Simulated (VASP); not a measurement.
Set up this calculation in VASP 6.6.1, as the native input.

| Quantity | Value |
| --- | --- |
| Task | single point |
| Functional | PBEsol |
| Dispersion | D4 |
| Potentials or basis | VASP PAW PBE potentials, release 64 (Mg_sv, F) |
| Cutoff | 840 eV |
| k mesh | 4 × 4 × 6 |
| Occupations | gaussian, width 0.01 eV |
| Spin | no spin polarisation |
| Dipole correction | no |
| Further INCAR settings | ALGO = Normal; EDIFF = 1e-06; NBANDS = 33 |

The structure of MgF2 lies in POSCAR:

```
MgF2
1.0
    4.6250000000      0.0000000000      0.0000000000
    0.0000000000      4.6250000000      0.0000000000
    0.0000000000      0.0000000000      3.0520000000
Mg F
2 4
Direct
    0.0000000000      0.0000000000      0.0000000000
    0.5000000000      0.5000000000      0.5000000000
    0.3030000000      0.3030000000      0.0000000000
    0.1970000000      0.8030000000      0.5000000000
    0.6970000000      0.6970000000      0.0000000000
    0.8030000000      0.1970000000      0.5000000000
```

One way to write it, as run:

INCAR

```
SYSTEM = MgF2
ALGO = Normal
EDIFF = 1E-6
ENCUT = 840
GGA = PS
GGA_COMPAT = .False.
ISIF = 2
ISMEAR = 0
IVDW = 13
LASPH = .True.
LCHARG = .False.
LREAL = .False.
LWAVE = .False.
NBANDS = 33
NELM = 120
PREC = Accurate
SIGMA = 0.01
```

KPOINTS

```
k-points
0
Gamma
  4 4 6
  0 0 0
```

Potentials or basis: VASP PAW PBE potentials, release 64 (Mg_sv, F).

Command:

```sh
$ cat potpaw_PBE.64/Mg_sv/POTCAR potpaw_PBE.64/F/POTCAR > POTCAR
$ mpirun -np 1 vasp_std > vasp.out
```

Results of the run:

```json
{"Pressure": "0.1 GPa", "Largest force": "0.006 eV/Å", "Band gap on the k mesh": "6.94 eV", "Dispersion energy per atom": "-0.066 eV"}
```

Caveat: the PAW data sets were made with another functional, which shifts forces and pressure a little.

Run time: 99 s on 1 thread of Intel(R) Xeon(R) Platinum 8259CL CPU @ 2.50GHz (Skylake/Cascade Lake) (shared host), peak memory 0.28 GiB.
